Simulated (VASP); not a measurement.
Write the native input for VASP 6.6.1 that does the following.

```yaml
Task: relaxation of cell and atoms
Functional: PBE
Potentials_or_basis: VASP PAW PBE potentials, release 64 (W_sv, S)
Cutoff: 600 eV
k_mesh: 3 × 3 × 10
Occupations: gaussian, width 0.02 eV
Spin: no spin polarisation
Dipole_correction: no
Further_INCAR_settings: ALGO = Normal; EDIFF = 1e-07; IBRION = 2; EDIFFG = -0.01; NSW = 100; ISIF = 3
```

The structure of WS3 lies in POSCAR:

```
WS3
1.0
    9.8500507911      0.0000000000      0.0000000000
   -4.9250253956      8.5303942136      0.0000000000
    0.0000000000      0.0000000000      2.9463252075
W S
2 6
Direct
    0.6666666667      0.3333333333      0.7122619260
    0.3333333333      0.6666666667      0.2122619260
    0.7236876760      0.1781147554      0.2625518499
    0.8218852446      0.5455729206      0.2625518499
    0.4544270794      0.2763123240      0.2625518499
    0.2763123240      0.8218852446      0.7625518499
    0.1781147554      0.4544270794      0.7625518499
    0.5455729206      0.7236876760      0.7625518499
```

These files were run (other wordings do the same):

INCAR

```
SYSTEM = WS3
PREC = Accurate ; ENCUT = 600
EDIFF = 1E-7 ; ISMEAR = 0
SIGMA = 0.02 ; LREAL = .False.
LASPH = .True. ; NELM = 100
ALGO = Normal ; ISIF = 3
LWAVE = .False. ; LCHARG = .False.
GGA = PE ; IBRION = 2
NSW = 100 ; EDIFFG = -0.01
```

KPOINTS

```
Automatic mesh
0
Gamma
  3 3 10
  0 0 0
```

Potentials or basis: VASP PAW PBE potentials, release 64 (W_sv, S).

Run with:

```bash
$ cat potpaw_PBE.64/W_sv/POTCAR potpaw_PBE.64/S/POTCAR > POTCAR
$ mpirun -np 1 vasp_std > vasp.out
```

It gave:

```yaml
Relaxed_volume: 30.94 Å³/atom
Relaxed_cell: a = 9.849 Å, b = 9.849 Å, c = 2.946 Å, α = 90.00°, β = 90.00°, γ = 120.00°
Space_group_after_relaxing_to_0.1_Å: P6_3 (No. 173)
Energy_gained_by_relaxing: 0.0 meV/atom
Ionic_steps: 3
Pressure_after_relaxing: 0.0 GPa
Band_gap_on_the_k_mesh: 0.84 eV (least direct gap 0.87 eV)
```

Caveat: spin-orbit coupling is left out, which moves the levels of the heavy elements; an odd mesh through Γ misses points on the zone boundary, where band edges can lie.

Run time: 6.7 min on 1 thread of Intel(R) Xeon(R) Platinum 8259CL CPU @ 2.50GHz (Skylake/Cascade Lake), with other jobs on the host, peak memory 0.51 GiB.
